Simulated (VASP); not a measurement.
A run of VASP 6.6.1 is set up as follows.

INCAR

```
SYSTEM = Al4Co
PREC = Accurate
ENCUT = 520
EDIFF = 1E-6
ISMEAR = 0
SIGMA = 0.1
LREAL = .FALSE.
LASPH = .TRUE.
NELM = 80
ALGO = Normal
ISIF = 2
LWAVE = .FALSE.
LCHARG = .TRUE.
GGA = PE
LELF = .TRUE.
LVHAR = .TRUE.
NBANDS = 18
```

KPOINTS

```
Automatic mesh
0
G
  8 8 8
  0 0 0
```

File POSCAR:

```
Al4Co
1.0
    4.5065589430      0.0000000000      0.0000000000
    0.0000000000      4.5065589430      0.0000000000
    0.0000000000      0.0000000000      4.5065589430
Al Co
4 1
Direct
    0.5000000000      0.0000000000      0.0000000000
    0.0000000000      0.5000000000      0.0000000000
    0.0000000000      0.0000000000      0.5000000000
    0.5000000000      0.5000000000      0.5000000000
    0.0000000000      0.0000000000      0.0000000000
```

Potentials or basis: VASP PAW PBE potentials, release 64 (Al, Co).

Launch:

```sh
$ cat potpaw_PBE.64/Al/POTCAR potpaw_PBE.64/Co/POTCAR > POTCAR
$ mpirun -np 1 vasp_std > vasp.out
```

**Question.** What does it give for the band gap on the k mesh?

**Answer.** Zero (an odd number of electrons rules out a gap without spin polarisation).

**Question.** What does it give for the pressure?

**Answer.** -0.1 GPa.

Caveat: the run has no spin polarisation. Spin polarisation is off, so any magnetic state and its effect on volume and gap are missing.

The PBE single point behind this (5 atoms in its input) took 24 s on one MPI rank of Intel Xeon 6975P-C (Granite Rapids). The host was shared with other jobs, which can slow a run.
